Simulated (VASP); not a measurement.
# YSb (Fm-3m) in VASP: notebook

Runs on YSb. Level: LDA. Tasks: single point.

Program: VASP 6.6.1. These are calculated values, not measurements. Logs are shortened: lines on timing, memory, paths and dates and some standing lists are left out, and cuts for length are marked.

## Step 1: The cell of the first run

It takes space group Fm-3m (No. 225, cubic). Conventional cell: a = 6.061 Å, b = 6.061 Å, c = 6.061 Å, α = 90.00°, β = 90.00°, γ = 90.00°. Y (site symmetry m-3m) has 6 Sb at 3.03 Å within 4.0 Å. Sb (site symmetry m-3m) has 6 Y at 3.03 Å within 4.0 Å.

## Step 2: Single point, LDA

The input, INCAR:

```
SYSTEM = YSb
ALGO     = Normal         ! electronic algorithm
EDIFF    = 1E-6           ! SCF threshold, eV
ENCUT    = 500            ! plane-wave cutoff, eV
GGA_COMPAT= .False.      
ISIF     = 2              ! what is computed and relaxed
ISMEAR   = 0              ! smearing method
LASPH    = .True.         ! aspherical terms in the spheres
LCHARG   = .True.         ! write CHGCAR
LELF     = .True.         ! ELF
LREAL    = .False.        ! projectors in reciprocal space
LVHAR    = .True.       
LWAVE    = .False.        ! write WAVECAR
NBANDS   = 15             ! bands
NELM     = 120            ! most SCF steps
PREC     = Accurate       ! precision mode
SIGMA    = 0.1            ! smearing width, eV
```

The input, KPOINTS:

```
k-points
0
Gamma
  12 12 12
  0 0 0
```

The input, POSCAR:

```
YSb
1.0
    0.0000000000      3.0303047503      3.0303047503
    3.0303047503      0.0000000000      3.0303047503
    3.0303047503      3.0303047503      0.0000000000
Y Sb
1 1
Direct
    0.5000000000      0.5000000000      0.5000000000
    0.0000000000      0.0000000000      0.0000000000
```

Potentials or basis: VASP PAW LDA potentials, release 64 (Y_sv, Sb).

Run with:

```console
$ cat potpaw_LDA.64/Y_sv/POTCAR potpaw_LDA.64/Sb/POTCAR > POTCAR
$ mpirun -np 1 vasp_std > vasp.out
```

OUTCAR:

```text
SYSTEM = YSb
   EDIFF = 1E-6
   ENCUT = 500
   ISIF = 2
   ISMEAR = 0
   LASPH = .True.
   LREAL = .False.
   NELM = 120
   PREC = Accurate

 ion  position               nearest neighbor table
   1  0.500  0.500  0.500-   2 3.03   2 3.03   2 3.03   2 3.03   2 3.03   2 3.03
   2  0.000  0.000  0.000-   1 3.03   1 3.03   1 3.03   1 3.03   1 3.03   1 3.03

  LATTYP: Found a face centered cubic cell.
 ALAT       =     6.0606095006

  Lattice vectors:

 A1 = (   0.0000000000,   3.0303047503,   3.0303047503)
 A2 = (   3.0303047503,   0.0000000000,   3.0303047503)
 A3 = (   3.0303047503,   3.0303047503,   0.0000000000)

Analysis of symmetry for initial positions (statically):
=====================================================================
 Subroutine PRICEL returns:
 Original cell was already a primitive cell.

 Routine SETGRP: Setting up the symmetry group for a
 face centered cubic supercell.

 Subroutine GETGRP returns: Found 48 space group operations
 (whereof 48 operations were pure point group operations)
 out of a pool of 48 trial point group operations.

The static configuration has the point symmetry O_h .

Analysis of symmetry for dynamics (positions and initial velocities):
=====================================================================
 Subroutine PRICEL returns:
 Original cell was already a primitive cell.

 Routine SETGRP: Setting up the symmetry group for a
 face centered cubic supercell.

 Subroutine GETGRP returns: Found 48 space group operations
 (whereof 48 operations were pure point group operations)
 out of a pool of 48 trial point group operations.

The dynamic configuration has the point symmetry O_h .

 Subroutine INISYM returns: Found 48 space group operations
 (whereof 48 operations are pure point group operations),
 and found     1 'primitive' translations

----------------------------------------------------------------------------------------

                                     Primitive cell

  volume of cell :      55.6530

  direct lattice vectors                    reciprocal lattice vectors
     0.000000000  3.030304750  3.030304750    -0.164999906  0.164999906  0.164999906
     3.030304750  0.000000000  3.030304750     0.164999906 -0.164999906  0.164999906
     3.030304750  3.030304750  0.000000000     0.164999906  0.164999906 -0.164999906

  length of vectors
     4.285498076  4.285498076  4.285498076     0.285788221  0.285788221  0.285788221

  position of ions in fractional coordinates (direct lattice)
     0.500000000  0.500000000  0.500000000
     0.000000000  0.000000000  0.000000000

  ion indices of the primitive-cell ions
   primitive index   ion index
                 1           1
                 2           2

----------------------------------------------------------------------------------------

 KPOINTS: k-points

Automatic generation of k-mesh.
 Grid dimensions read from file:
 generate k-points for:   12   12   12

 Generating k-lattice:

  Cartesian coordinates                     Fractional coordinates (reciprocal lattice)
    -0.013749992  0.013749992  0.013749992     0.083333333  0.000000000  0.000000000
     0.013749992 -0.013749992  0.013749992     0.000000000  0.083333333  0.000000000
     0.013749992  0.013749992 -0.013749992     0.000000000  0.000000000  0.083333333

  Length of vectors
     0.023815685  0.023815685  0.023815685

  Shift w.r.t. Gamma in fractional coordinates (k-lattice)
     0.000000000  0.000000000  0.000000000

 Subroutine IBZKPT returns following result:
 ===========================================

 Found     72 irreducible k-points:

 Following reciprocal coordinates:
            Coordinates               Weight
  0.000000  0.000000  0.000000      1.000000
  0.083333  0.000000  0.000000      8.000000
  0.166667  0.000000  0.000000      8.000000
  0.250000  0.000000  0.000000      8.000000
  0.333333  0.000000  0.000000      8.000000
  0.416667  0.000000  0.000000      8.000000
[... 16 lines left out ...]
  0.500000  0.166667  0.000000     24.000000
 -0.416667  0.166667  0.000000     24.000000
 [... further k-points ...]
   k-points           NKPTS =     72   k-points in BZ     NKDIM =     72   number of bands    NBANDS=     15
   number of dos      NEDOS =    301   number of ions     NIONS =      2
   total plane-waves  NPLWV =  32768
   dimension x,y,z NGX =    32 NGY =   32 NGZ =   32
   dimension x,y,z NGXF=    64 NGYF=   64 NGZF=   64
   ions per type =               1   1
   NGX,Y,Z   is equivalent  to a cutoff of  12.41, 12.41, 12.41 a.u.
   NGXF,Y,Z  is equivalent  to a cutoff of  24.83, 24.83, 24.83 a.u.
 SYSTEM =  YSb
   PREC   = accura    normal or accurate (medium, high low for compatibility)
   ISTART =      0    job   : 0-new  1-cont  2-samecut
   ICHARG =      2    charge: 1-file 2-atom 10-const
   ISPIN  =      1    spin polarized calculation?
   LNONCOLLINEAR =      F non collinear calculations
   LSORBIT =      F    spin-orbit coupling
   LASPH  =      T    aspherical Exc in radial PAW
   ENCUT  =  500.0 eV  36.75 Ry    6.06 a.u.   7.81  7.81  7.81*2*pi/ulx,y,z
   NELM   =    120;   NELMIN=  2; NELMDL= -5     # of ELM steps
   EDIFF  = 0.1E-05   stopping-criterion for ELM
   LREAL  =      F    real-space projection
   EDIFFG = 0.1E-04   stopping-criterion for IOM
   NSW    =      0    number of steps for IOM
   IBRION =     -1    ionic relax: 0-MD 1-quasi-New 2-CG
   NFREE  =      0    steps in history (QN), initial steepest desc. (CG)
   ISIF   =      2    stress and relaxation
   ISYM   =      2    0-nonsym 1-usesym 2-fastsym
   POTIM  = 0.5000    time-step for ionic-motion
   TEBEG  =    0.0;   TEEND  =   0.0 temperature during run
   PSTRESS=    0.0 pullay stress
   NELECT =      16.0000    total number of electrons
   NUPDOWN=      -1.0000    fix difference up-down
   EMIN   =  10.00;   EMAX   =-10.00  energy-range for DOS
   EFERMI =   0.00;   METHOD = LEGACY
   ISMEAR =     0;   SIGMA  =   0.10  broadening in eV -4-tet -1-fermi 0-gaus
   EFERMI_NEDOS =   21; number of points for ismear=-14 and -15
   IALGO  =     38    algorithm
   IMIX   =      4    mixing-type and parameters
     AMIX     =   0.40;   BMIX     =  1.00
     AMIX_MAG =   1.60;   BMIX_MAG =  1.00
  volume/ion in A,a.u.               =      27.83       187.78
  Fermi-wavevector in a.u.,A,eV,Ry     =   1.080484  2.041820 15.884076  1.167447
  Thomas-Fermi vector in A             =   2.216477
   LORBIT       =      0    0 simple, 1 ext, 2 COOP (PROOUT), +10 PAW based schemes
   GGA     = CA    functional components
   LHFCALC =     F    Hartree Fock is set to
   AEXX    =    0.0000 exact exchange contribution
   IVDW    =     0    specifies the selected vdW correction
   LEPSILON=     F    determine dielectric tensor
   LRPA    =     F    only Hartree local field effects (RPA)
 non-spin polarized calculation
 Gauss-broadening in eV      SIGMA  =   0.10
  energy-cutoff  :      500.00
  volume of cell :       55.65
 maximum number of plane-waves:      1428
   NGX = 15   NGY = 15   NGZ = 15

 number of electron      16.0000001 magnetization

 Free energy of the ion-electron system (eV)
  ---------------------------------------------------
  ext. energy  EPLUGINS =         0.00000000
  ---------------------------------------------------
  free energy    TOTEN  =       -14.23224243 eV

  energy without entropy =      -14.23073263  energy(sigma->0) =      -14.23148753

 E-fermi :   5.4672     XC(G=0): -10.1422

 val. band max:        5.4401656612   @ k =   0.5000   0.4167   0.0000
 cond. band min:       5.5512369272   @ k =   0.4167   0.3333   0.0000
 fundamental gap:      0.1110712660
 Fermi energy:         5.4672052670

 k-point     1 :       0.0000    0.0000    0.0000
  band No.  band energies     occupation
      1     -36.9273      2.00000
      2     -17.0367      2.00000
      3     -17.0367      2.00000
      4     -17.0367      2.00000
      5      -4.6139      2.00000
      6       6.3495      0.00000
      7       6.3495      0.00000
      8       6.3495      0.00000
      9       6.5278      0.00000
     10       6.5278      0.00000
     11       6.5278      0.00000
     12       7.2503      0.00000
     13       7.2503      0.00000
     14       9.8815      0.00000
     15      12.0803      0.00000

 k-point     2 :       0.0833    0.0000    0.0000
  band No.  band energies     occupation
      1     -36.9268      2.00000
      2     -17.0463      2.00000
      3     -17.0370      2.00000
      4     -17.0370      2.00000
      5      -4.5326      2.00000
      6       5.4384      1.31584
      7       5.7294      0.00021
      8       5.7294      0.00021
      9       6.7009      0.00000
     10       6.7009      0.00000
     11       6.9784      0.00000
     12       7.9005      0.00000
     13       7.9005      0.00000
     14      10.3758      0.00000
     15      12.3206      0.00000

 k-point     3 :       0.1667    0.0000    0.0000
  band No.  band energies     occupation
      1     -36.9255      2.00000
      2     -17.0722      2.00000
      3     -17.0379      2.00000
      4     -17.0379      2.00000
      5      -4.2975      2.00000
      6       4.2549      2.00000
      7       4.9995      2.00000
      8       4.9995      2.00000
      9       6.9521      0.00000
     10       6.9521      0.00000
     11       7.1869      0.00000
     12       8.9729      0.00000
     13       8.9729      0.00000
     14      11.3907      0.00000
     15      12.8735      0.00000
[... 343 lines left out ...]
 k-point    23 :       0.5000    0.1667    0.0000
  band No.  band energies     occupation
      1     -36.9192      2.00000
      2     -17.1586      2.00000
      3     -17.0620      2.00000
      4     -17.0514      2.00000
      5      -3.0779      2.00000
      6       1.5824      2.00000
      7       3.3997      2.00000
      8       3.8327      2.00000
      9       7.3959      0.00000
     10       8.5909      0.00000
     11       8.7435      0.00000
     12      10.0165      0.00000
     13      10.5752      0.00000
     14      11.5942      0.00000
     15      13.3903      0.00000

 k-point    24 :      -0.4167    0.1667    0.0000
  band No.  band energies     occupation
      1     -36.9191      2.00000
      2     -17.1603      2.00000
      3     -17.0673      2.00000
      4     -17.0468      2.00000
      5      -3.0187      2.00000
      6       1.4854      2.00000
      7       3.3871      2.00000
      8       3.7041      2.00000
      9       8.0125      0.00000
     10       8.3252      0.00000
     11       8.4393      0.00000
     12      10.1485      0.00000
     13      10.7418      0.00000
     14      11.3673      0.00000
     15      13.6687      0.00000

 [... further k-points ...]
[... 5 lines left out ...]
  --------------------------------------------------------------------------------------
  -------------------------------------------------------------------------------------
  Total        0.0464215      0.0464215      0.0464215     -0.0000000     -0.0000000      0.0000000
  in kB        1.3364130      1.3364130      1.3364130     -0.0000000     -0.0000000      0.0000000
  external PRESSURE =       1.3364130 kB  Pullay stress =       0.0000000 kB

 VOLUME and BASIS-vectors are now :
 -----------------------------------------------------------------------------
  energy-cutoff  :      500.00
  volume of cell :       55.65
      direct lattice vectors                 reciprocal lattice vectors
     0.000000000  3.030304750  3.030304750    -0.164999906  0.164999906  0.164999906
     3.030304750  0.000000000  3.030304750     0.164999906 -0.164999906  0.164999906
     3.030304750  3.030304750  0.000000000     0.164999906  0.164999906 -0.164999906

 POSITION                                       TOTAL-FORCE (eV/Angst)
 -----------------------------------------------------------------------------------
      3.03030      3.03030      3.03030        -0.000000      0.000000      0.000000
      0.00000      0.00000      0.00000         0.000000      0.000000     -0.000000
 -----------------------------------------------------------------------------------
    total drift:                               -0.000000     -0.000000      0.000000

  FREE ENERGIE OF THE ION-ELECTRON SYSTEM (eV)
  ---------------------------------------------------
  free  energy   TOTEN  =       -14.2322424280 eV

  energy  without entropy=      -14.2307326293  energy(sigma->0) =      -14.23148753
```

It took 76 s on 1 thread of Intel Xeon (Emerald Rapids), shared host; peak memory 0.21 GiB.

Results:

```yaml
Free_energy: -14.2322 eV
Pressure: 0.1 GPa
Band_gap_on_the_k_mesh: zero (bands 8 and 9 overlap by 1.46 eV)
```

Levels at points of the mesh, in eV from the Fermi level:
```tsv
k point	band 4	band 5	band 6	band 7	band 8	band 9	band 10	band 11	band 12	band 13
(0.00, 0.00, 0.00)	-22.50	-10.08	0.88	0.88	0.88	1.06	1.06	1.06	1.78	1.78
(0.50, 0.00, 0.00)	-22.51	-8.43	-4.37	-1.87	-1.87	3.00	3.00	3.29	3.54	6.35
(0.50, 0.50, 0.00)	-22.55	-8.84	-2.91	-0.65	-0.65	-0.57	2.68	3.15	3.72	3.72
```

Caveat: spin-orbit coupling is left out, which moves the levels of the heavy elements.

(Continued in part 2 of 2.)

The gap in the log of VASP goes by the Fermi energy; the results here count the filled bands.